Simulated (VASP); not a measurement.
Runs of VASP 6.6.1 on Cr. The structure is that of space group Fm-3m (No. 225), or close to it. The cells are those of the table. 

```tsv
cell	k mesh	cutoff (eV)	gap on the mesh (eV)	pressure (GPa)
a = 2.597 Å, angles 60.0°, 1 atom	17 × 17 × 17	520	none	-9.0
a = 2.563 Å, angles 60.0°, 1 atom	8 × 8 × 8	500	none	(a)
a = 2.563 Å, angles 60.0°, 1 atom	24 × 24 × 24	520	none	-0.5
a = 2.563 Å, angles 60.0°, 1 atom	15 × 15 × 15	520	none	-0.5
a = 2.662 Å, angles 60.0°, 1 atom	17 × 17 × 17	520	none	-21.4
```

Alike in all rows: task single point; level PBE; potentials or basis VASP PAW PBE potentials, release 64 (Cr_pv); no spin polarisation; smearing fermi-dirac 0.1 eV.

Problem. Fill in the values left out.

Solution. (a) 0.1.

Caveats: some runs use coarse meshes; the run has no spin polarisation.

A gap of «none» marks levels without a gap at the run's occupations.

Timing: 5 timed runs behind this (PBE single point) took 3.8 to 37 s of wall time each (median 16 s), on one MPI rank of Intel Xeon 6975P-C or Intel Xeon Platinum 8375C (Ice Lake). Launch command: `mpirun -np 1 vasp_std > vasp.out`. The hosts were shared with other jobs.
